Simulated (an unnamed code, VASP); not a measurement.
**HfN: VASP beside the unnamed code**

```
Hf N
1.0
     3.18308    0.00000    0.00000
    -1.59154    2.75663    0.00000
     0.00000    0.00000   24.09640
Hf N
4 4
Cartesian
  0.0000 1.8378 7.5454
  0.0000 0.0000 10.0716
  1.5915 0.9189 12.7260
  0.0000 1.8378 15.5511
  1.5915 0.9189 8.8148
  0.0000 1.8378 11.4198
  0.0000 0.0000 13.9169
  1.5915 0.9189 16.3400
```

Alike in both runs: task single point; functional PBEsol; k mesh 12 × 12 × 1; occupations gaussian, width 0.1 eV; no spin polarisation.

|  | VASP | unnamed code |
| --- | --- | --- |
| version | VASP 6.6.1 | unnamed code |
| potentials or method | VASP PAW PBE potentials, release 64 (Hf_pv, N) | scalar-relativistic, plane waves, PAW |
| plane-wave cutoff (eV) | 640 | 420 |
| valence electrons in the cell | 60 | 124 |

|  | VASP | unnamed code | unnamed code less VASP |
| --- | --- | --- | --- |
| gap on the k mesh at the Fermi level (eV) | none | none | - |
| rms of the force components (eV/Å) | 0.028 | 0.003 | -0.0251 |

VASP's potentials were made for PBE, not for PBEsol. A gap of «none» marks a metal or a gap that the smearing closes. VASP's potentials hold 60 valence electrons a cell and the unnamed code's 124, so a difference there can come from the potentials and not from the codes. The unnamed code's warnings: xc potential rough in thin density.

Spin-orbit coupling is off throughout.

Time and hardware:

|  | VASP | unnamed code |
| --- | --- | --- |
| wall time | not given | 76 s |
| run on | 4 cores (one MPI rank each) | 2 threads |
| processor | Intel Xeon Platinum 8259CL (Skylake/Cascade Lake) | Arm Neoverse V1 |
| launch command | `mpirun -np 4 vasp_std > vasp.out` | `dft run input.yaml --threads 2 --pin off --max-ram 5120MiB --backend cpu --events-out ev --progress --plain --runs-dir out` |

Each run was timed once on a shared host, so it is rough. A time includes anything else that the run computed. The unnamed code was a development build. These times show the scale of the cost.
